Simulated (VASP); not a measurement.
The system is Cs4Ti.

```
Cs Ti
1.0
     7.30455    0.00000    0.00000
    -3.65228    6.32593    0.00000
     0.00000    0.00000    9.61759
Cs Ti
4 1
Direct
  0.33333 0.66667 0.77319
  0.33333 0.66667 0.22681
  0.66667 0.33333 0.22681
  0.66667 0.33333 0.77319
  0.00000 0.00000 0.00000
```

The cell was generated, and may not be a known phase.

```yaml
Program: VASP 6.6.1
Task: relaxation of cell and atoms
Functional: PBE
Potentials_or_basis: VASP PAW PBE potentials, release 64 (Cs_sv, Ti_sv)
Cutoff: 600 eV
k_mesh: 6 × 6 × 4
Occupations: gaussian, width 0.1 eV
Spin: collinear spin
Starting_moments: "[0.0, 0.0, 0.0, 0.0, 3.05] μB"
```

At the start: pressure -0.0 GPa; volume 88.88 Å³/atom.

**Question.** Where does the relaxation end?

**Answer.** Over 9 steps the energy falls by 7.8 meV/atom and the volume is 89.78 Å³/atom (+1.0 %); space group P6/mmm (No. 191, to 0.1 Å) before and after; moment 3.74 μB per cell.

The path:
```csv
step,energy change (eV),largest force (eV/Å),pressure (GPa),volume (Å³)
1,0.0000,0.0239,-0.05,444.41
2,-0.0008,0.0230,-0.04,442.65
3,-0.0023,0.0201,-0.03,437.40
4,-0.0317,0.0038,0.12,427.01
5,-0.0355,0.0087,0.06,435.35
6,-0.0390,0.0071,0.19,436.75
7,-0.0392,0.0088,0.06,437.26
8,-0.0405,0.0076,0.05,440.16
9,-0.0392,0.0048,-0.01,448.92
```

Final structure:
```
CELL_PARAMETERS angstrom
7.33651 0.00000 0.00000
-3.66826 6.35361 0.00000
0.00000 0.00000 9.63075
ATOMIC_POSITIONS crystal
Cs 0.33333 0.66667 0.77245
Cs 0.33333 0.66667 0.22755
Cs 0.66667 0.33333 0.22755
Cs 0.66667 0.33333 0.77245
Ti 0.00000 0.00000 0.00000
```

Time and hardware: the PBE cell relaxation behind this (5 atoms in its input) took 34 min (wall time) on 4 MPI ranks of Intel Xeon Platinum 8559C (Emerald Rapids). The command was `mpirun -np 4 vasp_std > vasp.out`. The host was shared with other jobs, which can slow a run.
